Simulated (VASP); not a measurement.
Here is a VASP 6.6.1 calculation.

The input INCAR:

```
PREC     = Accurate       # precision mode
ENCUT    = 520            # plane-wave cutoff, eV
EDIFF    = 1E-6           # SCF threshold, eV
ISMEAR   = 0              # smearing method
SIGMA    = 0.1            # smearing width, eV
LREAL    = F              # projectors in reciprocal space
LASPH    = T              # aspherical terms in the spheres
NELM     = 120            # most SCF steps
ALGO     = Normal         # electronic algorithm
ISIF     = 2              # what is computed and relaxed
LWAVE    = F              # write WAVECAR
LCHARG   = F              # write CHGCAR
LDIPOL   = T            
IDIPOL   = 3            
DIPOL    = 0.5 0.5 0.500
GGA      = PE             # functional
IVDW     = 12             # dispersion correction
NBANDS   = 11             # bands
GGA_COMPAT= F            
NELMDL   = -8
```

Contents of KPOINTS:

```
regular mesh
0
Gamma
  21 21 1
```

POSCAR

```
C
1.0
    2.6000000000      0.0000000000      0.0000000000
   -1.3000000000      2.2516660498      0.0000000000
    0.0000000000      0.0000000000     28.0000000000
C
2
Direct
    0.3333333333      0.6666666667      0.5051071429
    0.6666666667      0.3333333333      0.4948928571
```

Potentials or basis: VASP PAW PBE potentials, release 64 (C).

Launch:

```bash
$ cat potpaw_PBE.64/C/POTCAR > POTCAR
$ mpirun -np 1 vasp_std > vasp.out
```

Task: Estimate the largest force.

Result: 4.622 eV/Å.

Task: Predict the band gap on the k mesh.

Result: Zero (filled and empty bands touch).

Forces in eV/Å, atoms in the order of the input:
```
C    0.000  0.000 -4.622
C    0.000  0.000  4.622
```

Timing: the PBE+D3(BJ) single point behind this (2 atoms in its input) took 1.8 min of wall time on one MPI rank of Intel Xeon 8481C. The host was shared, so the time is rough.
